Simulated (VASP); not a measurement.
# AlGa (Fm-3m) in VASP: a series of runs, part 2 of 2

VASP 6.6.1. Earlier steps stand in the parts before.

## 5. Single point, PBE

This run uses another cell than the first one, of 16.28 Å³/atom.

Input file INCAR:

```
SYSTEM = AlGa
ALGO = Normal ; EDIFF = 1E-6
ENCUT = 500 ; GGA = PE
GGA_COMPAT = .False. ; ISIF = 2
ISMEAR = 0 ; LASPH = .True.
LCHARG = .False. ; LREAL = .False.
LWAVE = .False. ; NBANDS = 15
NELM = 120 ; PREC = Accurate
SIGMA = 0.1
```

Input file KPOINTS:

```
k-points
0
Gamma
  6 6 6
  0 0 0
```

Input file POSCAR:

```
AlGa
1.0
    0.0000000000      2.5345325900      2.5345325900
    2.5345325900      0.0000000000      2.5345325900
    2.5345325900      2.5345325900      0.0000000000
Al Ga
1 1
Direct
    0.0000000000      0.0000000000      0.0000000000
    0.5000000000      0.5000000000      0.5000000000
```

Potentials or basis: VASP PAW PBE potentials, release 64 (Al, Ga_d).

The run is started by

```bash
$ cat potpaw_PBE.64/Al/POTCAR potpaw_PBE.64/Ga_d/POTCAR > POTCAR
$ mpirun -np 1 vasp_std > vasp.out
```

OUTCAR:

```text
SYSTEM = AlGa
   EDIFF = 1E-6
   ENCUT = 500
   GGA = PE
   ISIF = 2
   ISMEAR = 0
   LASPH = .True.
   LREAL = .False.
   NELM = 120
   PREC = Accurate

 ion  position               nearest neighbor table
   1  0.000  0.000  0.000-   2 2.53   2 2.53   2 2.53   2 2.53   2 2.53   2 2.53
   2  0.500  0.500  0.500-   1 2.53   1 2.53   1 2.53   1 2.53   1 2.53   1 2.53

  LATTYP: Found a face centered cubic cell.
 ALAT       =     5.0690651800

  Lattice vectors:

 A1 = (   0.0000000000,   2.5345325900,   2.5345325900)
 A2 = (   2.5345325900,   0.0000000000,   2.5345325900)
 A3 = (   2.5345325900,   2.5345325900,   0.0000000000)

Analysis of symmetry for initial positions (statically):
=====================================================================
 Subroutine PRICEL returns:
 Original cell was already a primitive cell.

 Routine SETGRP: Setting up the symmetry group for a
 face centered cubic supercell.

 Subroutine GETGRP returns: Found 48 space group operations
 (whereof 48 operations were pure point group operations)
 out of a pool of 48 trial point group operations.

The static configuration has the point symmetry O_h .

Analysis of symmetry for dynamics (positions and initial velocities):
=====================================================================
 Subroutine PRICEL returns:
 Original cell was already a primitive cell.

 Routine SETGRP: Setting up the symmetry group for a
 face centered cubic supercell.

 Subroutine GETGRP returns: Found 48 space group operations
 (whereof 48 operations were pure point group operations)
 out of a pool of 48 trial point group operations.

The dynamic configuration has the point symmetry O_h .

 Subroutine INISYM returns: Found 48 space group operations
 (whereof 48 operations are pure point group operations),
 and found     1 'primitive' translations

----------------------------------------------------------------------------------------

                                     Primitive cell

  volume of cell :      32.5629

  direct lattice vectors                    reciprocal lattice vectors
     0.000000000  2.534532590  2.534532590    -0.197275033  0.197275033  0.197275033
     2.534532590  0.000000000  2.534532590     0.197275033 -0.197275033  0.197275033
     2.534532590  2.534532590  0.000000000     0.197275033  0.197275033 -0.197275033

  length of vectors
     3.584370363  3.584370363  3.584370363     0.341690380  0.341690380  0.341690380

  position of ions in fractional coordinates (direct lattice)
     0.000000000  0.000000000  0.000000000
     0.500000000  0.500000000  0.500000000

  ion indices of the primitive-cell ions
   primitive index   ion index
                 1           1
                 2           2

----------------------------------------------------------------------------------------

 KPOINTS: k-points

Automatic generation of k-mesh.
 Grid dimensions read from file:
 generate k-points for:    6    6    6

 Generating k-lattice:

  Cartesian coordinates                     Fractional coordinates (reciprocal lattice)
    -0.032879172  0.032879172  0.032879172     0.166666667  0.000000000  0.000000000
     0.032879172 -0.032879172  0.032879172     0.000000000  0.166666667  0.000000000
     0.032879172  0.032879172 -0.032879172     0.000000000  0.000000000  0.166666667

  Length of vectors
     0.056948397  0.056948397  0.056948397

  Shift w.r.t. Gamma in fractional coordinates (k-lattice)
     0.000000000  0.000000000  0.000000000

 Subroutine IBZKPT returns following result:
 ===========================================

 Found     16 irreducible k-points:

 Following reciprocal coordinates:
            Coordinates               Weight
  0.000000  0.000000  0.000000      1.000000
  0.166667  0.000000  0.000000      8.000000
  0.333333  0.000000  0.000000      8.000000
  0.500000  0.000000  0.000000      4.000000
  0.166667  0.166667  0.000000      6.000000
  0.333333  0.166667  0.000000     24.000000
[... 8 lines left out ...]
 -0.333333  0.333333  0.166667     24.000000
 -0.333333  0.500000  0.166667     12.000000
   k-points           NKPTS =     16   k-points in BZ     NKDIM =     16   number of bands    NBANDS=     15
   number of dos      NEDOS =    301   number of ions     NIONS =      2
   total plane-waves  NPLWV =  21952
   dimension x,y,z NGX =    28 NGY =   28 NGZ =   28
   dimension x,y,z NGXF=    56 NGYF=   56 NGZF=   56
   ions per type =               1   1
   NGX,Y,Z   is equivalent  to a cutoff of  12.99, 12.99, 12.99 a.u.
   NGXF,Y,Z  is equivalent  to a cutoff of  25.97, 25.97, 25.97 a.u.
 SYSTEM =  AlGa
   PREC   = accura    normal or accurate (medium, high low for compatibility)
   ISTART =      0    job   : 0-new  1-cont  2-samecut
   ICHARG =      2    charge: 1-file 2-atom 10-const
   ISPIN  =      1    spin polarized calculation?
   LNONCOLLINEAR =      F non collinear calculations
   LSORBIT =      F    spin-orbit coupling
   LASPH  =      T    aspherical Exc in radial PAW
   ENCUT  =  500.0 eV  36.75 Ry    6.06 a.u.   6.54  6.54  6.54*2*pi/ulx,y,z
   NELM   =    120;   NELMIN=  2; NELMDL= -5     # of ELM steps
   EDIFF  = 0.1E-05   stopping-criterion for ELM
   LREAL  =      F    real-space projection
[... 7 lines left out ...]
   TEBEG  =    0.0;   TEEND  =   0.0 temperature during run
   PSTRESS=    0.0 pullay stress
   NELECT =      16.0000    total number of electrons
   NUPDOWN=      -1.0000    fix difference up-down
   EMIN   =  10.00;   EMAX   =-10.00  energy-range for DOS
   EFERMI =   0.00;   METHOD = LEGACY
   ISMEAR =     0;   SIGMA  =   0.10  broadening in eV -4-tet -1-fermi 0-gaus
   EFERMI_NEDOS =   21; number of points for ismear=-14 and -15
   IALGO  =     38    algorithm
   IMIX   =      4    mixing-type and parameters
     AMIX     =   0.40;   BMIX     =  1.00
     AMIX_MAG =   1.60;   BMIX_MAG =  1.00
  volume/ion in A,a.u.               =      16.28       109.87
  Fermi-wavevector in a.u.,A,eV,Ry     =   1.291835  2.441214 22.705904  1.668837
  Thomas-Fermi vector in A             =   2.423580
   LORBIT       =      0    0 simple, 1 ext, 2 COOP (PROOUT), +10 PAW based schemes
   GGA     = PE    functional components
   LHFCALC =     F    Hartree Fock is set to
   AEXX    =    0.0000 exact exchange contribution
   IVDW    =     0    specifies the selected vdW correction
   LEPSILON=     F    determine dielectric tensor
   LRPA    =     F    only Hartree local field effects (RPA)
 non-spin polarized calculation
 Gauss-broadening in eV      SIGMA  =   0.10
  energy-cutoff  :      500.00
  volume of cell :       32.56
 maximum number of plane-waves:       869
 NGX is ok and might be reduce to    28

 number of electron      15.9999988 magnetization

 Free energy of the ion-electron system (eV)
  ---------------------------------------------------
  ext. energy  EPLUGINS =         0.00000000
  ---------------------------------------------------
  free energy    TOTEN  =        -5.97669129 eV

  energy without entropy =       -5.97240902  energy(sigma->0) =       -5.97455015

 E-fermi :   7.0794     XC(G=0): -10.9388

 val. band max:        7.0136794190   @ k =   0.3333   0.3333   0.0000
 cond. band min:       7.2270750191   @ k =   0.5000   0.1667   0.0000
 fundamental gap:      0.2133956001
 Fermi energy:         7.0793783722

 k-point     1 :       0.0000    0.0000    0.0000
  band No.  band energies     occupation
      1      -7.7221      2.00000
      2      -7.7221      2.00000
      3      -7.6792      2.00000
      4      -7.6792      2.00000
      5      -7.6792      2.00000
      6      -4.3285      2.00000
      7      10.5492      0.00000
      8      10.5492      0.00000
      9      10.5492      0.00000
     10      14.3265      0.00000
     11      14.3265      0.00000
     12      14.3265      0.00000
     13      15.5111      0.00000
     14      17.3124      0.00000
     15      17.8342      0.00000
[... 253 lines left out ...]
 k-point    16 :      -0.3333    0.5000    0.1667
  band No.  band energies     occupation
      1      -7.7991      2.00000
      2      -7.7050      2.00000
      3      -7.6947      2.00000
      4      -7.6316      2.00000
      5      -7.5975      2.00000
      6       1.3608      2.00000
      7       2.7657      2.00000
      8       3.9356      2.00000
      9       4.5789      2.00000
     10      11.2075      0.00000
     11      13.0893      0.00000
     12      16.3958      0.00000
     13      18.3953      0.00000
     14      22.9242      0.00000
     15      24.0055      0.00000

------------------------ aborting loop because EDIFF is reached ----------------------------------------

  FORCE on cell =-STRESS in cart. coord.  units (eV):
  Direction    XX          YY          ZZ          XY          YZ          ZX
  --------------------------------------------------------------------------------------
  -------------------------------------------------------------------------------------
  Total        3.0575047      3.0575047      3.0575047      0.0000000     -0.0000000     -0.0000000
  in kB      150.4367957    150.4367957    150.4367957      0.0000000     -0.0000000     -0.0000000
  external PRESSURE =     150.4367957 kB  Pullay stress =       0.0000000 kB

 VOLUME and BASIS-vectors are now :
 -----------------------------------------------------------------------------
  energy-cutoff  :      500.00
  volume of cell :       32.56
      direct lattice vectors                 reciprocal lattice vectors
     0.000000000  2.534532590  2.534532590    -0.197275033  0.197275033  0.197275033
     2.534532590  0.000000000  2.534532590     0.197275033 -0.197275033  0.197275033
     2.534532590  2.534532590  0.000000000     0.197275033  0.197275033 -0.197275033

 POSITION                                       TOTAL-FORCE (eV/Angst)
 -----------------------------------------------------------------------------------
      0.00000      0.00000      0.00000         0.000000      0.000000     -0.000000
      2.53453      2.53453      2.53453        -0.000000     -0.000000      0.000000
 -----------------------------------------------------------------------------------
    total drift:                                0.000000      0.000000      0.000000

  FREE ENERGIE OF THE ION-ELECTRON SYSTEM (eV)
  ---------------------------------------------------
  free  energy   TOTEN  =        -5.9766912851 eV

  energy  without entropy=       -5.9724090224  energy(sigma->0) =       -5.97455015
```

OSZICAR:

```text
N       E                     dE             d eps       ncg     rms          rms(c)
DAV:   1     0.650448316940E+02    0.65045E+02   -0.69119E+03   480   0.152E+03
DAV:   2    -0.177027835968E+01   -0.66815E+02   -0.63454E+02   571   0.294E+02
DAV:   3    -0.596026938606E+01   -0.41900E+01   -0.41720E+01   557   0.537E+01
DAV:   4    -0.602680992837E+01   -0.66541E-01   -0.66520E-01   613   0.721E+00
DAV:   5    -0.602874350009E+01   -0.19336E-02   -0.19335E-02   593   0.116E+00    0.191E+00
DAV:   6    -0.598545520486E+01    0.43288E-01   -0.89250E-02   648   0.568E+00    0.102E+00
DAV:   7    -0.597775753059E+01    0.76977E-02   -0.12211E-02   676   0.151E+00    0.273E-01
DAV:   8    -0.597667380648E+01    0.10837E-02   -0.17039E-03   606   0.509E-01    0.827E-02
DAV:   9    -0.597669067200E+01   -0.16866E-04   -0.55848E-05   612   0.596E-02    0.209E-02
DAV:  10    -0.597669128511E+01   -0.61311E-06   -0.13193E-06   550   0.871E-03
   1 F= -.59766913E+01 E0= -.59745502E+01  d E =-.428226E-02
```

stdout:

```text
POSCAR found type information on POSCAR AlGa
 POSCAR found :  2 types and       2 ions
 scaLAPACK will be used
 LDA part: xc-table for (Slater+PW92), standard interpolation
 POSCAR, INCAR and KPOINTS ok, starting setup
 FFT: planning ... GRIDC
 FFT: planning ... GRID_SOFT
 FFT: planning ... GRID
 WAVECAR not read
 entering main loop
```

It took 8 s on 1 thread of Intel Xeon 8481C, shared host; peak memory 0.15 GiB.

What came out:

```yaml
Free_energy: -5.9767 eV
Pressure: 15.0 GPa
Band_gap_on_the_k_mesh: zero (bands 8 and 9 overlap by 5.97 eV)
```

Levels at points of the mesh, in eV from the Fermi level:
```csv
k point,band 4,band 5,band 6,band 7,band 8,band 9,band 10,band 11,band 12,band 13
"(0.00, 0.00, 0.00)",-14.76,-14.76,-11.41,3.47,3.47,3.47,7.25,7.25,7.25,8.43
"(0.50, 0.00, 0.00)",-14.70,-14.70,-7.42,-6.62,2.97,2.97,4.41,4.41,6.64,6.83
"(0.50, 0.50, 0.00)",-14.68,-14.68,-6.17,-4.96,-0.70,-0.70,0.37,3.04,14.29,15.22
```

Caveat: the cell stands under pressure.

## 6. Relaxation of cell and atoms, PBE

This run uses another cell than the first one, of 19.42 Å³/atom.

Input file INCAR:

```
ALGO     = Normal         # electronic algorithm
EDIFF    = 1E-7           # SCF threshold, eV
EDIFFG   = -0.01          # ionic threshold
ENCUT    = 500            # plane-wave cutoff, eV
GGA      = PE             # functional
GGA_COMPAT= F            
IBRION   = 2              # ionic algorithm
ISIF     = 3              # what is computed and relaxed
ISMEAR   = 0              # smearing method
LASPH    = T              # aspherical terms in the spheres
LCHARG   = F              # write CHGCAR
LREAL    = F              # projectors in reciprocal space
LWAVE    = F              # write WAVECAR
NELM     = 120            # most SCF steps
NELMIN   = 4            
NSW      = 100            # ionic steps
PREC     = Accurate       # precision mode
SIGMA    = 0.1            # smearing width, eV
```

Input file KPOINTS:

```
k-points
0
Gamma
  18 18 18
```

Input file POSCAR:

```
AlGa
1.0
    0.0000000000      2.6877613367      2.6877613367
    2.6877613367      0.0000000000      2.6877613367
    2.6877613367      2.6877613367      0.0000000000
Al Ga
1 1
Direct
    0.0000000000      0.0000000000      0.0000000000
    0.5000000000      0.5000000000      0.5000000000
```

Potentials or basis: VASP PAW PBE potentials, release 64 (Al, Ga_d).

The run is started by

```bash
$ cat potpaw_PBE.64/Al/POTCAR potpaw_PBE.64/Ga_d/POTCAR > POTCAR
$ mpirun -np 1 vasp_std > vasp.out
```

Run time: 99 s. Hardware: 1 thread of Intel Xeon 8481C, shared host; peak memory 0.23 GiB.

It converged, with:

| Property | Result |
| --- | --- |
| Free energy | -6.2720 eV |
| Relaxed volume | 19.59 Å³/atom |
| Relaxed cell | a = 3.812 Å, b = 3.812 Å, c = 3.812 Å, α = 60.00°, β = 60.00°, γ = 60.00° |
| Space group after relaxing (to 0.1 Å) | Fm-3m (No. 225) |
| Energy gained by relaxing | 0.3 meV/atom |
| Ionic steps | 2 |
| Pressure after relaxing | 0.0 GPa |
| Band gap on the k mesh | zero (bands 8 and 9 overlap by 5.52 eV) |

The path:
| step | energy change (eV) | largest force (eV/Å) | pressure (GPa) | volume (Å³) |
| --- | --- | --- | --- | --- |
| 1 | 0.0000 | 0.0000 | 0.50 | 38.83 |
| 2 | -0.0005 | 0.0000 | 0.01 | 39.17 |

Final structure:
```
Al Ga
1.0
     0.00000    2.69555    2.69555
     2.69555    0.00000    2.69555
     2.69555    2.69555    0.00000
Al Ga
1 1
Direct
  0.00000 0.00000 0.00000
  0.50000 0.50000 0.50000
```

Levels at points of the mesh, in eV from the Fermi level:
| k point | band 6 | band 7 | band 8 | band 9 | band 10 | band 11 |
| --- | --- | --- | --- | --- | --- | --- |
| (0.00, 0.00, 0.00) | -10.26 | 2.79 | 2.79 | 2.79 | 5.57 | 6.81 |
| (0.50, 0.00, 0.00) | -6.85 | -6.02 | 2.66 | 2.66 | 3.69 | 3.69 |
| (0.50, 0.50, 0.00) | -5.96 | -4.22 | -0.64 | -0.64 | -0.61 | 3.13 |

## 7. Overview

```csv
task,cell,k mesh,gap on the mesh (eV),pressure (GPa),relaxed volume (Å³/atom)
single point,"a = 3.812 Å, angles 60.0°, 2 atoms",18 × 18 × 18,none,0.0,-
relaxation of cell and atoms,"relaxed from a = 3.584 Å, angles 60.0°, 2 atoms",6 × 6 × 6,none,0.1,19.44
single point,"a = 3.801 Å, angles 60.0°, 2 atoms",6 × 6 × 6,none,0.2,-
single point,"a = 3.584 Å, angles 60.0°, 2 atoms",6 × 6 × 6,none,15.0,-
relaxation of cell and atoms,"relaxed from a = 3.801 Å, angles 60.0°, 2 atoms",18 × 18 × 18,none,0.0,19.59
```

Alike in all rows: level PBE; potentials or basis VASP PAW PBE potentials, release 64 (Al, Ga_d); no spin polarisation; cutoff (eV) 500; smearing gaussian 0.1 eV.

Caveats: the volume moved by over 15 % at a fixed basis, so the end points are rough (at least some runs); the cell stands under pressure (at least some runs).

Absolute energies hang on the potentials; compare differences alone.

The gap in the log of VASP goes by the Fermi energy; the results here count the filled bands.